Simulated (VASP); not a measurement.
# Li (Im-3m) in VASP: notebook

Li is run at these levels: PBE; tasks: electric field gradients.

All numbers are computed with VASP 6.6.1; they aren't measurements. Logs are shortened: lines on timing, memory, paths and dates and some standing lists are left out, and cuts for length are marked.

## 1. The cell of the first run

It takes space group Im-3m (No. 229, cubic). The conventional cell has a = 3.412 Å, b = 3.412 Å, c = 3.412 Å, α = 90.00°, β = 90.00°, γ = 90.00°. Within 3.9 Å of Li (site symmetry m-3m) lie 14 Li at 2.96 to 3.41 Å.

## 2. Electric field gradients, PBE (19.87 Å³/atom)

File INCAR:

```
PREC = Accurate
ENCUT = 520
EDIFF = 1E-8
ISMEAR = -1
SIGMA = 0.03
LREAL = False
LASPH = True
NELM = 60
ALGO = Normal
ISIF = 2
LWAVE = False
LCHARG = False
GGA = PE
LEFG = True
NBANDS = 8
```

File KPOINTS:

```
Automatic mesh
0
Gamma
  14 14 14
```

File POSCAR:

```
Li
1.0
   -1.7062267300      1.7062267300      1.7062267300
    1.7062267300     -1.7062267300      1.7062267300
    1.7062267300      1.7062267300     -1.7062267300
Li
1
Direct
    0.0000000000      0.0000000000      0.0000000000
```

Potentials or basis: VASP PAW PBE potentials, release 64 (Li_sv).

On the command line:

```console
cat potpaw_PBE.64/Li_sv/POTCAR > POTCAR
mpirun -np 1 vasp_std > vasp.out
```

OUTCAR:

```text
PREC = Accurate
   ENCUT = 520
   EDIFF = 1E-8
   ISMEAR = -1
   LREAL = False
   LASPH = True
   NELM = 60
   ISIF = 2
   GGA = PE

 ion  position               nearest neighbor table
   1  0.000  0.000  0.000-

  LATTYP: Found a body centered cubic cell.
 ALAT       =     3.4124534600

  Lattice vectors:

 A1 = (  -1.7062267300,   1.7062267300,   1.7062267300)
 A2 = (   1.7062267300,  -1.7062267300,   1.7062267300)
 A3 = (   1.7062267300,   1.7062267300,  -1.7062267300)

Analysis of symmetry for initial positions (statically):
=====================================================================
 Subroutine PRICEL returns:
 Original cell was already a primitive cell.

 Routine SETGRP: Setting up the symmetry group for a
 body centered cubic supercell.

 Subroutine GETGRP returns: Found 48 space group operations
 (whereof 48 operations were pure point group operations)
 out of a pool of 48 trial point group operations.

The static configuration has the point symmetry O_h .

Analysis of symmetry for dynamics (positions and initial velocities):
=====================================================================
 Subroutine PRICEL returns:
 Original cell was already a primitive cell.

 Routine SETGRP: Setting up the symmetry group for a
 body centered cubic supercell.

 Subroutine GETGRP returns: Found 48 space group operations
 (whereof 48 operations were pure point group operations)
 out of a pool of 48 trial point group operations.

The dynamic configuration has the point symmetry O_h .

 Subroutine INISYM returns: Found 48 space group operations
 (whereof 48 operations are pure point group operations),
 and found     1 'primitive' translations

----------------------------------------------------------------------------------------

                                     Primitive cell

  volume of cell :      19.8687

  direct lattice vectors                    reciprocal lattice vectors
    -1.706226730  1.706226730  1.706226730     0.000000000  0.293044290  0.293044290
     1.706226730 -1.706226730  1.706226730     0.293044290  0.000000000  0.293044290
     1.706226730  1.706226730 -1.706226730     0.293044290  0.293044290  0.000000000

  length of vectors
     2.955271386  2.955271386  2.955271386     0.414427209  0.414427209  0.414427209

  position of ions in fractional coordinates (direct lattice)
     0.000000000  0.000000000  0.000000000

  ion indices of the primitive-cell ions
   primitive index   ion index
                 1           1

----------------------------------------------------------------------------------------

 KPOINTS: Automatic mesh

Automatic generation of k-mesh.
 Grid dimensions read from file:
 generate k-points for:   14   14   14

 Generating k-lattice:

  Cartesian coordinates                     Fractional coordinates (reciprocal lattice)
     0.000000000  0.020931735  0.020931735     0.071428571  0.000000000  0.000000000
     0.020931735  0.000000000  0.020931735     0.000000000  0.071428571  0.000000000
     0.020931735  0.020931735  0.000000000     0.000000000  0.000000000  0.071428571

  Length of vectors
     0.029601943  0.029601943  0.029601943

  Shift w.r.t. Gamma in fractional coordinates (k-lattice)
     0.000000000  0.000000000  0.000000000

 Subroutine IBZKPT returns following result:
 ===========================================

 Found    104 irreducible k-points:

 Following reciprocal coordinates:
            Coordinates               Weight
  0.000000  0.000000  0.000000      1.000000
  0.071429  0.000000  0.000000     12.000000
  0.142857  0.000000  0.000000     12.000000
  0.214286  0.000000  0.000000     12.000000
  0.285714  0.000000  0.000000     12.000000
  0.357143  0.000000  0.000000     12.000000
[... 16 lines left out ...]
  0.285714  0.285714  0.000000     24.000000
  0.357143  0.285714  0.000000     24.000000
 [... further k-points ...]
   k-points           NKPTS =    104   k-points in BZ     NKDIM =    104   number of bands    NBANDS=      8
   number of dos      NEDOS =    301   number of ions     NIONS =      1
   total plane-waves  NPLWV =  13824
   dimension x,y,z NGX =    24 NGY =   24 NGZ =   24
   dimension x,y,z NGXF=    48 NGYF=   48 NGZF=   48
   ions per type =               1
   NGX,Y,Z   is equivalent  to a cutoff of  13.50, 13.50, 13.50 a.u.
   NGXF,Y,Z  is equivalent  to a cutoff of  27.00, 27.00, 27.00 a.u.
 SYSTEM =  unknown system
   PREC   = accura    normal or accurate (medium, high low for compatibility)
   ISTART =      0    job   : 0-new  1-cont  2-samecut
   ICHARG =      2    charge: 1-file 2-atom 10-const
   ISPIN  =      1    spin polarized calculation?
   LNONCOLLINEAR =      F non collinear calculations
   LSORBIT =      F    spin-orbit coupling
   LASPH  =      T    aspherical Exc in radial PAW
   ENCUT  =  520.0 eV  38.22 Ry    6.18 a.u.   5.49  5.49  5.49*2*pi/ulx,y,z
   NELM   =     60;   NELMIN=  2; NELMDL= -5     # of ELM steps
   EDIFF  = 0.1E-07   stopping-criterion for ELM
   LREAL  =      F    real-space projection
   EDIFFG = 0.1E-06   stopping-criterion for IOM
   NSW    =      0    number of steps for IOM
   IBRION =     -1    ionic relax: 0-MD 1-quasi-New 2-CG
   NFREE  =      0    steps in history (QN), initial steepest desc. (CG)
   ISIF   =      2    stress and relaxation
   ISYM   =      2    0-nonsym 1-usesym 2-fastsym
   POTIM  = 0.5000    time-step for ionic-motion
   TEBEG  =    0.0;   TEEND  =   0.0 temperature during run
   PSTRESS=    0.0 pullay stress
   NELECT =       3.0000    total number of electrons
   NUPDOWN=      -1.0000    fix difference up-down
   EMIN   =  10.00;   EMAX   =-10.00  energy-range for DOS
   EFERMI =   0.00;   METHOD = LEGACY
   ISMEAR =    -1;   SIGMA  =   0.03  broadening in eV -4-tet -1-fermi 0-gaus
   EFERMI_NEDOS =   21; number of points for ismear=-14 and -15
   IALGO  =     38    algorithm
   IMIX   =      4    mixing-type and parameters
     AMIX     =   0.40;   BMIX     =  1.00
     AMIX_MAG =   1.60;   BMIX_MAG =  1.00
  volume/ion in A,a.u.               =      19.87       134.08
  Fermi-wavevector in a.u.,A,eV,Ry     =   0.871750  1.647368 10.339716  0.759948
  Thomas-Fermi vector in A             =   1.990902
   LORBIT       =      0    0 simple, 1 ext, 2 COOP (PROOUT), +10 PAW based schemes
   GGA     = PE    functional components
[... 5 lines left out ...]
 non-spin polarized calculation
  energy-cutoff  :      520.00
  volume of cell :       19.87
 maximum number of plane-waves:       555
 NGX is ok and might be reduce to    24
   NGX = 11   NGY = 11   NGZ = 11

 number of electron       3.0000005 magnetization

 Free energy of the ion-electron system (eV)
  ---------------------------------------------------
  ext. energy  EPLUGINS =         0.00000000
  ---------------------------------------------------
  free energy    TOTEN  =        -1.90327997 eV

  energy without entropy =       -1.90103240  energy(sigma->0) =       -1.90215619

 E-fermi :   0.6725     XC(G=0):  -7.0930

 val. band max:        0.6650690790   @ k =   0.2857   0.2143   0.0000
 cond. band min:       0.6969134115   @ k =  -0.3571   0.4286   0.1429
 fundamental gap:      0.0318443324
 Fermi energy:         0.6724881052

 k-point     1 :       0.0000    0.0000    0.0000
  band No.  band energies     occupation
      1     -45.8130      2.00000
      2      -2.9050      2.00000
      3      15.4970      0.00000
      4      15.4970      0.00000
      5      15.4970      0.00000
      6      20.3097      0.00000
      7      20.3097      0.00000
      8      20.3097      0.00000

 k-point     2 :       0.0714    0.0000    0.0000
  band No.  band energies     occupation
      1     -45.8119      2.00000
      2      -2.8075      2.00000
      3      14.8273      0.00000
      4      15.0106      0.00000
      5      15.3244      0.00000
      6      18.9276      0.00000
      7      19.1387      0.00000
      8      20.4557      0.00000

 k-point     3 :       0.1429    0.0000    0.0000
  band No.  band energies     occupation
      1     -45.8090      2.00000
      2      -2.5156      2.00000
      3      12.9547      0.00000
      4      14.0425      0.00000
      5      14.8470      0.00000
      6      17.7439      0.00000
      7      17.9387      0.00000
      8      20.1147      0.00000
[... 210 lines left out ...]
 k-point    23 :       0.2857    0.2857    0.0000
  band No.  band energies     occupation
      1     -45.7901      2.00000
      2       1.6819      0.00000
      3       4.4104      0.00000
      4       7.3319      0.00000
      5      11.5205      0.00000
      6      19.0105      0.00000
      7      19.8606      0.00000
      8      22.0061      0.00000

 k-point    24 :       0.3571    0.2857    0.0000
  band No.  band energies     occupation
      1     -45.7895      2.00000
      2       2.4762      0.00000
      3       3.5558      0.00000
      4       7.0578      0.00000
      5      11.4524      0.00000
      6      19.3833      0.00000
      7      20.5987      0.00000
      8      20.7540      0.00000

 [... further k-points ...]
[... 5 lines left out ...]
  --------------------------------------------------------------------------------------
  -------------------------------------------------------------------------------------
  Total        0.0276467      0.0276467      0.0276467      0.0000000      0.0000000      0.0000000
  in kB        2.2293817      2.2293817      2.2293817      0.0000000      0.0000000      0.0000000
  external PRESSURE =       2.2293817 kB  Pullay stress =       0.0000000 kB

 VOLUME and BASIS-vectors are now :
 -----------------------------------------------------------------------------
  energy-cutoff  :      520.00
  volume of cell :       19.87
      direct lattice vectors                 reciprocal lattice vectors
    -1.706226730  1.706226730  1.706226730     0.000000000  0.293044290  0.293044290
     1.706226730 -1.706226730  1.706226730     0.293044290  0.000000000  0.293044290
     1.706226730  1.706226730 -1.706226730     0.293044290  0.293044290  0.000000000

 POSITION                                       TOTAL-FORCE (eV/Angst)
 -----------------------------------------------------------------------------------
      0.00000      0.00000      0.00000         0.000000      0.000000     -0.000000
 -----------------------------------------------------------------------------------
    total drift:                                0.000000      0.000000      0.000000

  FREE ENERGIE OF THE ION-ELECTRON SYSTEM (eV)
  ---------------------------------------------------
  free  energy   TOTEN  =        -1.9032799716 eV

  energy  without entropy=       -1.9010323992  energy(sigma->0) =       -1.90215619

 Electric field gradients (V/A^2)
---------------------------------------------------------------------
 ion       V_xx      V_yy      V_zz      V_xy      V_xz      V_yz
---------------------------------------------------------------------
   1      -0.000    -0.000    -0.000     0.006     0.006     0.006
---------------------------------------------------------------------

 Electric field gradients after diagonalization (V/A^2)
 (convention: |V_zz| > |V_xx| > |V_yy|)
----------------------------------------------------------------------
 ion       V_xx      V_yy      V_zz     asymmetry (V_yy - V_xx)/ V_zz
----------------------------------------------------------------------
   1      -0.006    -0.006     0.012       0.000
----------------------------------------------------------------------

           NMR quadrupolar parameters

 Cq : quadrupolar parameter    Cq=e*Q*V_zz/h
 eta: asymmetry parameters     (V_yy - V_xx)/ V_zz
 Q  : nuclear electric quadrupole moment in mb (millibarn)
----------------------------------------------------------------------
 ion       Cq(MHz)       eta       Q (mb)
----------------------------------------------------------------------
   1       0.000       0.000       1.000
----------------------------------------------------------------------
```

Wall time 28 s (1 thread of Intel Xeon 8259CL, shared host); peak memory 0.13 GiB.

Results:

* Free energy: -1.9033 eV
* Band gap on the k mesh: zero (an odd number of electrons rules out a gap without spin polarisation)
* Largest electric field gradient by atom: under 0.05 V/Å² on every atom

Caveat: the cutoff is under 1.25 times the usual one of these potentials, so pressure, stress and relaxed cells hold a basis-set (Pulay) error.

## 3. Electric field gradients, PBE (20.68 Å³/atom)

This run uses another cell than the first one, of 20.68 Å³/atom.

File INCAR:

```
  ALGO = Normal
  EDIFF = 1E-8
  ENCUT = 520
  GGA = PE
  ISIF = 2
  ISMEAR = -1
  LASPH = T
  LCHARG = F
  LEFG = T
  LREAL = F
  LWAVE = F
  NBANDS = 8
  NELM = 80
  PREC = Accurate
  SIGMA = 0.03
```

File KPOINTS:

```
k-points
0
Gamma
  14 14 14
```

File POSCAR:

```
Li
1.0
   -1.7291318354      1.7291318354      1.7291318354
    1.7291318354     -1.7291318354      1.7291318354
    1.7291318354      1.7291318354     -1.7291318354
Li
1
Direct
    0.0000000000      0.0000000000      0.0000000000
```

Potentials or basis: VASP PAW PBE potentials, release 64 (Li_sv).

On the command line:

```console
cat potpaw_PBE.64/Li_sv/POTCAR > POTCAR
mpirun -np 1 vasp_std > vasp.out
```

OUTCAR:

```text
EDIFF = 1E-8
   ENCUT = 520
   GGA = PE
   ISIF = 2
   ISMEAR = -1
   LASPH = T
   LREAL = F
   NELM = 80
   PREC = Accurate

 ion  position               nearest neighbor table
   1  0.000  0.000  0.000-

  LATTYP: Found a body centered cubic cell.
 ALAT       =     3.4582636708

  Lattice vectors:

 A1 = (  -1.7291318354,   1.7291318354,   1.7291318354)
 A2 = (   1.7291318354,  -1.7291318354,   1.7291318354)
 A3 = (   1.7291318354,   1.7291318354,  -1.7291318354)

Analysis of symmetry for initial positions (statically):
=====================================================================
 Subroutine PRICEL returns:
 Original cell was already a primitive cell.

[... 447 lines left out ...]
  in kB       -3.2721804     -3.2721804     -3.2721804      0.0000000     -0.0000000     -0.0000000
  external PRESSURE =      -3.2721804 kB  Pullay stress =       0.0000000 kB

 VOLUME and BASIS-vectors are now :
 -----------------------------------------------------------------------------
  energy-cutoff  :      520.00
  volume of cell :       20.68
      direct lattice vectors                 reciprocal lattice vectors
    -1.729131835  1.729131835  1.729131835     0.000000000  0.289162451  0.289162451
     1.729131835 -1.729131835  1.729131835     0.289162451  0.000000000  0.289162451
     1.729131835  1.729131835 -1.729131835     0.289162451  0.289162451  0.000000000

 POSITION                                       TOTAL-FORCE (eV/Angst)
 -----------------------------------------------------------------------------------
      0.00000      0.00000      0.00000         0.000000      0.000000     -0.000000
 -----------------------------------------------------------------------------------
    total drift:                               -0.000000      0.000000     -0.000000

  FREE ENERGIE OF THE ION-ELECTRON SYSTEM (eV)
  ---------------------------------------------------
  free  energy   TOTEN  =        -1.9035551827 eV

  energy  without entropy=       -1.9012982003  energy(sigma->0) =       -1.90242669

 Electric field gradients (V/A^2)
---------------------------------------------------------------------
 ion       V_xx      V_yy      V_zz      V_xy      V_xz      V_yz
---------------------------------------------------------------------
   1      -0.000     0.000    -0.000     0.006     0.006     0.006
---------------------------------------------------------------------

 Electric field gradients after diagonalization (V/A^2)
 (convention: |V_zz| > |V_xx| > |V_yy|)
----------------------------------------------------------------------
 ion       V_xx      V_yy      V_zz     asymmetry (V_yy - V_xx)/ V_zz
----------------------------------------------------------------------
   1      -0.006    -0.006     0.011       0.000
----------------------------------------------------------------------

           NMR quadrupolar parameters

 Cq : quadrupolar parameter    Cq=e*Q*V_zz/h
 eta: asymmetry parameters     (V_yy - V_xx)/ V_zz
 Q  : nuclear electric quadrupole moment in mb (millibarn)
----------------------------------------------------------------------
 ion       Cq(MHz)       eta       Q (mb)
----------------------------------------------------------------------
   1       0.000       0.000       1.000
----------------------------------------------------------------------
```

Wall time 28 s (1 thread of Intel Xeon 8259CL, shared host); peak memory 0.14 GiB.

What came out:

```yaml
Free_energy: -1.9036 eV
Band_gap_on_the_k_mesh: zero (an odd number of electrons rules out a gap without spin polarisation)
Largest_electric_field_gradient_by_atom: under 0.05 V/Å² on every atom
```

Levels at points of the mesh, in eV from the Fermi level:
| k point | band 1 | band 2 | band 3 | band 4 |
| --- | --- | --- | --- | --- |
| (0.00, 0.00, 0.00) | -46.55 | -3.52 | 14.41 | 14.41 |
| (0.50, 0.00, 0.00) | -46.53 | 0.26 | 3.20 | 10.23 |
| (0.50, 0.50, 0.50) | -46.52 | 5.46 | 5.46 | 5.46 |

Caveat: the cutoff is under 1.25 times the usual one of these potentials, so pressure, stress and relaxed cells hold a basis-set (Pulay) error.

The gap in the log of VASP goes by the Fermi energy; the results here count the filled bands.